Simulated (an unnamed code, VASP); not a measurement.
One calculation of CsTi2, two programs

```
Cs Ti
1.0
     4.43245    0.00000    0.00000
    -2.21622    3.83861    0.00000
     0.00000    0.00000    9.27141
Cs Ti
1 2
Cartesian
  0.0000 0.0000 0.0000
  2.2162 1.2795 5.8546
  0.0000 2.5591 3.4168
```

Alike in both runs: task relaxation of cell and atoms; functional PBE; k mesh 6 × 6 × 2; occupations gaussian, width 0.1 eV; no spin polarisation.

```csv
,VASP,unnamed code
version,VASP 6.6.1,unnamed code
potentials or method,"VASP PAW PBE potentials, release 64 (Cs_sv, Ti_sv), cutoff 600 eV","scalar-relativistic, plane waves, PAW"
valence electrons in the cell,33,33
```

The unnamed code gave:

```
gap on the k mesh at the Fermi level, each at its own relaxed structure (eV)  : none
relaxed volume (Å³/atom)                                                      : 27.23
relaxed length of the cell vector where the two differ most in proportion (Å) : 3.262
```

Problem. Which values does VASP return?

Solution. gap on the k mesh at the Fermi level, each at its own relaxed structure (eV): none; relaxed volume (Å³/atom): 27.31; relaxed length of the cell vector where the two differ most in proportion (Å): 3.267.

A gap of «none» marks a metal or a gap that the smearing closes.

Spin-orbit coupling is off throughout. Noted on VASP's run: the volume moved by over 15 %.

Time and hardware:

- unnamed code: 68 s of wall time on 1 thread of an Arm Neoverse N1, started by `dft run input.yaml --threads 1 --pin off --max-ram 2560MiB --backend cpu --events-out ev --progress --plain --runs-dir out`.

Each time is that of a single run on a shared host, so it is rough. The unnamed code's time covers its whole relaxation, of 10 steps. The unnamed code was a development build. These times show the scale of the cost.
